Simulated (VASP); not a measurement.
# TePb (Fm-3m) in VASP: further runs, part 2 of 2

VASP 6.6.1. Earlier steps stand in the parts before.

**3. Single point, PBEsol**

File INCAR:

```
PREC = Accurate
ENCUT = 500
EDIFF = 1E-6
ISMEAR = 0
SIGMA = 0.01
LREAL = F
LASPH = T
NELM = 120
ALGO = Normal
ISIF = 2
LWAVE = F
LCHARG = F
GGA = PS
NBANDS = 17
GGA_COMPAT = F
```

File KPOINTS:

```
Automatic mesh
0
Gamma
  4 4 4
```

File POSCAR:

```
TePb
1.0
    0.0000000000      3.2678368520      3.2678368520
    3.2678368520      0.0000000000      3.2678368520
    3.2678368520      3.2678368520      0.0000000000
Pb Te
1 1
Direct
    0.0000000000      0.0000000000      0.0000000000
    0.5000000000      0.5000000000      0.5000000000
```

Potentials or basis: VASP PAW PBE potentials, release 64 (Pb_d, Te).

Command:

```bash
$ cat potpaw_PBE.64/Pb_d/POTCAR potpaw_PBE.64/Te/POTCAR > POTCAR
$ mpirun -np 1 vasp_std > vasp.out
```

OUTCAR:

```text
PREC = Accurate
   ENCUT = 500
   EDIFF = 1E-6
   ISMEAR = 0
   LREAL = F
   LASPH = T
   NELM = 120
   ISIF = 2
   GGA = PS

 ion  position               nearest neighbor table
   1  0.000  0.000  0.000-   2 3.27   2 3.27   2 3.27   2 3.27   2 3.27   2 3.27
   2  0.500  0.500  0.500-   1 3.27   1 3.27   1 3.27   1 3.27   1 3.27   1 3.27

  LATTYP: Found a face centered cubic cell.
 ALAT       =     6.5356737040

  Lattice vectors:

 A1 = (   0.0000000000,   3.2678368520,   3.2678368520)
 A2 = (   3.2678368520,   0.0000000000,   3.2678368520)
 A3 = (   3.2678368520,   3.2678368520,   0.0000000000)

Analysis of symmetry for initial positions (statically):
=====================================================================
 Subroutine PRICEL returns:
 Original cell was already a primitive cell.

 Routine SETGRP: Setting up the symmetry group for a
 face centered cubic supercell.

 Subroutine GETGRP returns: Found 48 space group operations
 (whereof 48 operations were pure point group operations)
 out of a pool of 48 trial point group operations.

The static configuration has the point symmetry O_h .

Analysis of symmetry for dynamics (positions and initial velocities):
=====================================================================
 Subroutine PRICEL returns:
 Original cell was already a primitive cell.

 Routine SETGRP: Setting up the symmetry group for a
 face centered cubic supercell.

 Subroutine GETGRP returns: Found 48 space group operations
 (whereof 48 operations were pure point group operations)
 out of a pool of 48 trial point group operations.

The dynamic configuration has the point symmetry O_h .

 Subroutine INISYM returns: Found 48 space group operations
 (whereof 48 operations are pure point group operations),
 and found     1 'primitive' translations

----------------------------------------------------------------------------------------

                                     Primitive cell

  volume of cell :      69.7929

  direct lattice vectors                    reciprocal lattice vectors
     0.000000000  3.267836852  3.267836852    -0.153006415  0.153006415  0.153006415
     3.267836852  0.000000000  3.267836852     0.153006415 -0.153006415  0.153006415
     3.267836852  3.267836852  0.000000000     0.153006415  0.153006415 -0.153006415

  length of vectors
     4.621419196  4.621419196  4.621419196     0.265014884  0.265014884  0.265014884

  position of ions in fractional coordinates (direct lattice)
     0.000000000  0.000000000  0.000000000
     0.500000000  0.500000000  0.500000000

  ion indices of the primitive-cell ions
   primitive index   ion index
                 1           1
                 2           2

----------------------------------------------------------------------------------------

 KPOINTS: Automatic mesh

Automatic generation of k-mesh.
 Grid dimensions read from file:
 generate k-points for:    4    4    4

 Generating k-lattice:

  Cartesian coordinates                     Fractional coordinates (reciprocal lattice)
    -0.038251604  0.038251604  0.038251604     0.250000000  0.000000000  0.000000000
     0.038251604 -0.038251604  0.038251604     0.000000000  0.250000000  0.000000000
     0.038251604  0.038251604 -0.038251604     0.000000000  0.000000000  0.250000000

  Length of vectors
     0.066253721  0.066253721  0.066253721

  Shift w.r.t. Gamma in fractional coordinates (k-lattice)
     0.000000000  0.000000000  0.000000000

 Subroutine IBZKPT returns following result:
 ===========================================

 Found      8 irreducible k-points:

 Following reciprocal coordinates:
            Coordinates               Weight
  0.000000  0.000000  0.000000      1.000000
  0.250000  0.000000  0.000000      8.000000
  0.500000  0.000000  0.000000      4.000000
  0.250000  0.250000  0.000000      6.000000
  0.500000  0.250000  0.000000     24.000000
 -0.250000  0.250000  0.000000     12.000000
  0.500000  0.500000  0.000000      3.000000
 -0.250000  0.500000  0.250000      6.000000
   k-points           NKPTS =      8   k-points in BZ     NKDIM =      8   number of bands    NBANDS=     17
   number of dos      NEDOS =    301   number of ions     NIONS =      2
   total plane-waves  NPLWV =  46656
   dimension x,y,z NGX =    36 NGY =   36 NGZ =   36
   dimension x,y,z NGXF=    72 NGYF=   72 NGZF=   72
   ions per type =               1   1
   NGX,Y,Z   is equivalent  to a cutoff of  12.95, 12.95, 12.95 a.u.
   NGXF,Y,Z  is equivalent  to a cutoff of  25.90, 25.90, 25.90 a.u.
 SYSTEM =  unknown system
   PREC   = accura    normal or accurate (medium, high low for compatibility)
   ISTART =      0    job   : 0-new  1-cont  2-samecut
   ICHARG =      2    charge: 1-file 2-atom 10-const
   ISPIN  =      1    spin polarized calculation?
   LNONCOLLINEAR =      F non collinear calculations
   LSORBIT =      F    spin-orbit coupling
   LASPH  =      T    aspherical Exc in radial PAW
   ENCUT  =  500.0 eV  36.75 Ry    6.06 a.u.   8.43  8.43  8.43*2*pi/ulx,y,z
   NELM   =    120;   NELMIN=  2; NELMDL= -5     # of ELM steps
   EDIFF  = 0.1E-05   stopping-criterion for ELM
   LREAL  =      F    real-space projection
   EDIFFG = 0.1E-04   stopping-criterion for IOM
   NSW    =      0    number of steps for IOM
   IBRION =     -1    ionic relax: 0-MD 1-quasi-New 2-CG
   NFREE  =      0    steps in history (QN), initial steepest desc. (CG)
   ISIF   =      2    stress and relaxation
   ISYM   =      2    0-nonsym 1-usesym 2-fastsym
   POTIM  = 0.5000    time-step for ionic-motion
   TEBEG  =    0.0;   TEEND  =   0.0 temperature during run
   PSTRESS=    0.0 pullay stress
   NELECT =      20.0000    total number of electrons
   NUPDOWN=      -1.0000    fix difference up-down
   EMIN   =  10.00;   EMAX   =-10.00  energy-range for DOS
   EFERMI =   0.00;   METHOD = LEGACY
   ISMEAR =     0;   SIGMA  =   0.01  broadening in eV -4-tet -1-fermi 0-gaus
   EFERMI_NEDOS =   21; number of points for ismear=-14 and -15
   IALGO  =     38    algorithm
   IMIX   =      4    mixing-type and parameters
     AMIX     =   0.40;   BMIX     =  1.00
     AMIX_MAG =   1.60;   BMIX_MAG =  1.00
  volume/ion in A,a.u.               =      34.90       235.49
  Fermi-wavevector in a.u.,A,eV,Ry     =   1.079314  2.039608 15.849680  1.164919
  Thomas-Fermi vector in A             =   2.215276
   LORBIT       =      0    0 simple, 1 ext, 2 COOP (PROOUT), +10 PAW based schemes
   GGA     = PS    functional components
   LHFCALC =     F    Hartree Fock is set to
   AEXX    =    0.0000 exact exchange contribution
   IVDW    =     0    specifies the selected vdW correction
   LEPSILON=     F    determine dielectric tensor
   LRPA    =     F    only Hartree local field effects (RPA)
 non-spin polarized calculation
 Gauss-broadening in eV      SIGMA  =   0.01
  energy-cutoff  :      500.00
  volume of cell :       69.79
 maximum number of plane-waves:      1807
 NGX is ok and might be reduce to    36
   NGX = 17   NGY = 17   NGZ = 17

 number of electron      20.0000002 magnetization

 Free energy of the ion-electron system (eV)
  ---------------------------------------------------
  ext. energy  EPLUGINS =         0.00000000
  ---------------------------------------------------
  free energy    TOTEN  =        -8.23608154 eV

  energy without entropy =       -8.23608154  energy(sigma->0) =       -8.23608154

 E-fermi :   5.0643     XC(G=0):  -9.3221

 val. band max:        5.0187404080   @ k =   0.5000   0.0000   0.0000
 cond. band min:       5.7554327594   @ k =   0.5000   0.0000   0.0000
 fundamental gap:      0.7366923514
 Fermi energy:         5.0643404466

 k-point     1 :       0.0000    0.0000    0.0000
  band No.  band energies     occupation
      1     -11.5547      2.00000
      2     -11.5547      2.00000
      3     -11.5461      2.00000
      4     -11.5461      2.00000
      5     -11.5461      2.00000
      6      -6.7307      2.00000
[... 9 lines left out ...]
     16      10.8608      0.00000
     17      12.3619      0.00000
[... 121 lines left out ...]
 k-point     8 :      -0.2500    0.5000    0.2500
  band No.  band energies     occupation
      1     -11.5920      2.00000
      2     -11.5558      2.00000
      3     -11.5394      2.00000
      4     -11.5394      2.00000
      5     -11.5230      2.00000
      6      -5.0124      2.00000
[... 9 lines left out ...]
     16      15.9257      0.00000
     17      15.9722      0.00000

------------------------ aborting loop because EDIFF is reached ----------------------------------------

  FORCE on cell =-STRESS in cart. coord.  units (eV):
  Direction    XX          YY          ZZ          XY          YZ          ZX
  --------------------------------------------------------------------------------------
  -------------------------------------------------------------------------------------
  Total       -0.7777151     -0.7777151     -0.7777151      0.0000000     -0.0000000      0.0000000
  in kB      -17.8533621    -17.8533621    -17.8533621      0.0000000     -0.0000000      0.0000000
  external PRESSURE =     -17.8533621 kB  Pullay stress =       0.0000000 kB

 VOLUME and BASIS-vectors are now :
 -----------------------------------------------------------------------------
  energy-cutoff  :      500.00
  volume of cell :       69.79
      direct lattice vectors                 reciprocal lattice vectors
     0.000000000  3.267836852  3.267836852    -0.153006415  0.153006415  0.153006415
     3.267836852  0.000000000  3.267836852     0.153006415 -0.153006415  0.153006415
     3.267836852  3.267836852  0.000000000     0.153006415  0.153006415 -0.153006415

 POSITION                                       TOTAL-FORCE (eV/Angst)
 -----------------------------------------------------------------------------------
      0.00000      0.00000      0.00000         0.000000      0.000000      0.000000
      3.26784      3.26784      3.26784        -0.000000      0.000000     -0.000000
 -----------------------------------------------------------------------------------
    total drift:                               -0.000000      0.000000      0.000000

  FREE ENERGIE OF THE ION-ELECTRON SYSTEM (eV)
  ---------------------------------------------------
  free  energy   TOTEN  =        -8.2360815406 eV

  energy  without entropy=       -8.2360815406  energy(sigma->0) =       -8.23608154
```

Run time: 31 s. Hardware: 1 thread of Intel Xeon 8259CL, shared host; peak memory 0.2 GiB.

Results:

| Quantity | Value |
| --- | --- |
| Free energy | -8.2361 eV |
| Pressure | -1.8 GPa |
| Band gap on the k mesh | 0.74 eV, direct |

Caveat: the PAW data sets were made with another functional, which shifts forces and pressure a little; spin-orbit coupling is left out, which moves the levels of the heavy elements. A k mesh can miss the band edges.
